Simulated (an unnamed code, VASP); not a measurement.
Hg3Te: VASP beside the unnamed code

```xyz
4
Lattice="-2.1136 2.1136 6.9692 2.1136 -2.1136 6.9692 2.1136 2.1136 -6.9692" Properties=species:S:1:pos:R:3 pbc="T T T"
Hg    0.0000    0.0000    6.9692
Hg    2.1136    0.0000    3.4846
Hg    0.0000    2.1136    3.4846
Te    0.0000    0.0000    0.0000
```

Alike in both runs: functional PBE; k mesh 14 × 14 × 14; occupations gaussian, width 0.1 eV; no spin polarisation.

The unnamed code relaxed the structure, and its values are those at the end. VASP's run is a single point on that final structure, the one shown.

|  | VASP | unnamed code |
| --- | --- | --- |
| version | VASP 6.6.1 | unnamed code |
| potentials or method | VASP PAW PBE potentials, release 64 (Hg, Te) | scalar-relativistic, plane waves, PAW |
| plane-wave cutoff (eV) | 520 | 420 |
| valence electrons in the cell | 42 | 76 |

|  | VASP | unnamed code | unnamed code less VASP |
| --- | --- | --- | --- |
| gap on the k mesh at the Fermi level (eV) | none | none | - |
| pressure (GPa) | 0.1 | 0.0 | -0.13 |

A gap of «none» marks a metal or a gap that the smearing closes. The functional is the same, so the differences come from potentials, cutoffs and numerics. VASP's potentials hold 42 valence electrons a cell and the unnamed code's 76, so a difference there can come from the potentials and not from the codes.

Spin-orbit coupling is off throughout.

Time and hardware:

- unnamed code: 10 min of wall time on 1 thread of an Intel Xeon 6975P-C (Granite Rapids), started by `dft run input.yaml --threads 1 --pin off --max-ram 2560MiB --backend cpu --events-out ev --progress --plain --runs-dir out`.

Each run was timed once on a host shared with other jobs, which can slow it. The unnamed code's time covers its whole relaxation, of 17 steps. The unnamed code was a development build.
